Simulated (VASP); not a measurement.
Crystal: Si2W.

```
CELL_PARAMETERS angstrom
4.05149 0.00000 0.00000
0.00000 4.05149 0.00000
0.00000 0.00000 2.66895
ATOMIC_POSITIONS crystal
Si 0.00000 0.50000 0.50000
Si 0.50000 0.00000 0.50000
W 0.00000 0.00000 0.00000
```

The cell was built from a structure type or drawn by symmetry, and may not be a known phase.

| Property | Result |
| --- | --- |
| Program | VASP 6.6.1 |
| Task | relaxation of cell and atoms |
| Functional | PBE |
| Potentials or basis | VASP PAW PBE potentials, release 64 (Si, W_sv) |
| Cutoff | 500 eV |
| k mesh | 4 × 4 × 6 |
| Occupations | gaussian, width 0.1 eV |
| Spin | no spin polarisation |

At the start: pressure 34.9 GPa; volume 14.60 Å³/atom.

How do energy, volume and symmetry change on relaxing?

Over 7 steps the energy falls by 255.8 meV/atom and the volume is 17.26 Å³/atom (+18.2 %); space group P4/mmm (No. 123, to 0.1 Å) before and after.

Step by step:
| step | energy change (eV) | largest force (eV/Å) | pressure (GPa) | volume (Å³) |
| --- | --- | --- | --- | --- |
| 1 | 0.0000 | 0.0000 | 34.89 | 43.81 |
| 2 | 0.6515 | 0.0000 | -22.80 | 67.20 |
| 3 | -0.7591 | 0.0000 | -1.64 | 52.28 |
| 4 | -0.7625 | 0.0000 | -0.20 | 51.77 |
| 5 | -0.7626 | 0.0000 | 0.29 | 51.60 |
| 6 | -0.7667 | 0.0000 | 0.09 | 51.72 |
| 7 | -0.7674 | 0.0000 | 0.00 | 51.78 |

Final structure:
```xyz
3
Lattice="4.2876 0.0000 0.0000 0.0000 4.2876 0.0000 0.0000 0.0000 2.8169" Properties=species:S:1:pos:R:3 pbc="T T T"
Si    4.2876    2.1438    1.4084
Si    2.1438    0.0000    1.4084
W     0.0000    0.0000    0.0000
```

Caveat: the k points lie up to 0.37 Å⁻¹ apart in the final cell, too coarse for converged energies and pressures of a metal; the volume moved by over 15 % at a fixed basis, so the end points are rough.

Cost: the PBE cell relaxation behind this (3 atoms in its input) took 66 s of wall time on one MPI rank of Intel Xeon Platinum 8488C (Sapphire Rapids). The command was `mpirun -np 1 vasp_std > vasp.out`. The host was shared with other jobs, which can slow a run.
